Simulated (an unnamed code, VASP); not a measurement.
Two plane-wave programs on W

```xyz
8
Lattice="5.0830 0.0000 0.0000 0.0000 5.0830 0.0000 0.0000 0.0000 4.9813" Properties=species:S:1:pos:R:3 pbc="T T T"
W     0.0000    0.0000    0.0000
W     2.5415    2.5415    2.4907
W     0.0000    2.5415    1.2453
W     0.0000    2.5415    3.7360
W     1.2717    0.0000    2.4907
W     3.8113    0.0000    2.4907
W     2.5415    3.8132    0.0000
W     2.5415    1.2698    0.0000
```

Change from the starting cell: z stretched by -2 %, ions relaxed.

Alike in both runs: functional PBE; k mesh 9 × 9 × 9; occupations fermi-dirac, width 0.05 eV; no spin polarisation.

The unnamed code relaxed the structure, and its values are those at the end. VASP's run is a single point on that final structure, the one shown.

|  | VASP | unnamed code |
| --- | --- | --- |
| version | VASP 6.6.1 | unnamed code |
| potentials or method | VASP PAW PBE potentials, release 64 (W_sv) | plane-wave PAW, scalar-relativistic |
| plane-wave cutoff (eV) | 520 | 420 |
| valence electrons in the cell | 112 | 112 |

```csv
,VASP,unnamed code,unnamed code less VASP
pressure (GPa),6.4,5.8,-0.66
rms of the force components (eV/Å),0.008,0.008,-0.0001
```

The unnamed code's warnings: stress scf threshold loose.

Neither program's run includes spin-orbit coupling.

How long it took:

|  | unnamed code | VASP |
| --- | --- | --- |
| wall time | 143 s | not given |
| run on | 1 thread | 4 cores (one MPI rank each) |
| processor | Intel Xeon at 2.5 GHz (Skylake/Cascade Lake) | Intel Xeon Platinum 8488C (Sapphire Rapids) |
| launch command | `dft run input.yaml --threads 1 --pin off --max-ram 3072MiB --backend cpu --events-out ev --progress --plain --runs-dir out` | `mpirun -np 4 vasp_std > vasp.out` |

Each time is that of a single run on a host shared with other jobs, which can slow it. The unnamed code's time covers its whole relaxation, of 2 steps. The unnamed code was a development build. These times show the scale of the cost.
